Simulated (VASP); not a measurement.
Input of a VASP 6.6.1 run:

File POSCAR:

```
BN
1.0
    0.0000000000      1.8048651647      1.8048651647
    1.8048651647      0.0000000000      1.8048651647
    1.8048651647      1.8048651647      0.0000000000
B N
1 1
Direct
    0.0000000000      0.0000000000      0.0000000000
    0.7500000000      0.7500000000      0.7500000000
```

Contents of INCAR.step1:

```
SYSTEM = BN
  PREC = Accurate
  ENCUT = 660
  ISMEAR = 0
  SIGMA = 0.02
  LREAL = .FALSE.
  LASPH = .TRUE.
  NELM = 120
  NBANDS = 11
  GGA = PE
  ALGO = Normal
  EDIFF = 1E-5
  LWAVE = .TRUE.
  LCHARG = .FALSE.
  GGA_COMPAT = .FALSE.
```

The input INCAR.step2:

```
SYSTEM = BN
  PREC = Accurate
  ENCUT = 660
  EDIFF = 1E-6
  ISMEAR = 0
  SIGMA = 0.02
  LREAL = .FALSE.
  LASPH = .TRUE.
  NELM = 120
  ALGO = Normal
  ISIF = 2
  LWAVE = .FALSE.
  LCHARG = .TRUE.
  METAGGA = R2SCAN
  LMIXTAU = .TRUE.
  LELF = .TRUE.
  LVHAR = .TRUE.
  NBANDS = 11
  ISTART = 1
  GGA_COMPAT = .FALSE.
```

File KPOINTS:

```
regular mesh
0
G
  12 12 12
  0 0 0
```

Potentials or basis: VASP PAW PBE potentials, release 64 (B, N).

Launch:

```sh
$ cat potpaw_PBE.64/B/POTCAR potpaw_PBE.64/N/POTCAR > POTCAR
$ cp INCAR.step1 INCAR
$ mpirun -np 1 vasp_std > vasp.out
$ cp INCAR.step2 INCAR
$ mpirun -np 1 vasp_std > vasp.out
```

Estimate the pressure.

1.2 GPa.

Predict the band gap on the k mesh.

4.98 eV (least direct gap 9.55 eV).

Caveat: the PAW data sets were made with another functional, which shifts forces and pressure a little. r2SCAN opens gaps a little over a GGA but as a rule still falls short of measured ones.

The r2SCAN single point behind this (2 atoms in its input) needed 38 s of wall time on one MPI rank of Intel Xeon 8481C. The host was shared with other jobs, which can slow a run.
